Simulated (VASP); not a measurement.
A run of VASP 6.6.1 is set up as follows.

INCAR

```
SYSTEM = TiTe
PREC = Accurate
ENCUT = 500
EDIFF = 1E-6
ISMEAR = -1
SIGMA = 0.05
LREAL = .False.
LASPH = .True.
NELM = 120
ALGO = Normal
ISIF = 2
LWAVE = .False.
LCHARG = .False.
GGA = PE
NBANDS = 16
GGA_COMPAT = .False.
```

The input KPOINTS:

```
Automatic mesh
0
Gamma
  6 6 6
  0 0 0
```

The input POSCAR:

```
TiTe
1.0
    0.0000000000      3.3105989600      3.3105989600
    3.3105989600      0.0000000000      3.3105989600
    3.3105989600      3.3105989600      0.0000000000
Ti Te
1 1
Direct
    0.0000000000      0.0000000000      0.0000000000
    0.2500000000      0.2500000000      0.2500000000
```

Potentials or basis: VASP PAW PBE potentials, release 64 (Ti_sv, Te).

The run is started by

```bash
$ cat potpaw_PBE.64/Ti_sv/POTCAR potpaw_PBE.64/Te/POTCAR > POTCAR
$ mpirun -np 1 vasp_std > vasp.out
```

Q: What does it give for the pressure?

A: -6.2 GPa.

Q: What does it give for the band gap on the k mesh?

A: Zero (bands 9 and 10 overlap by 0.17 eV).

Caveat: the cell stands under tension; spin-orbit coupling is left out, which moves the levels of the heavy elements.

Time and hardware: the PBE single point behind this (2 atoms in its input) needed 35 s (wall time) on one MPI rank of Intel Xeon (Emerald Rapids). The host was shared with other jobs.
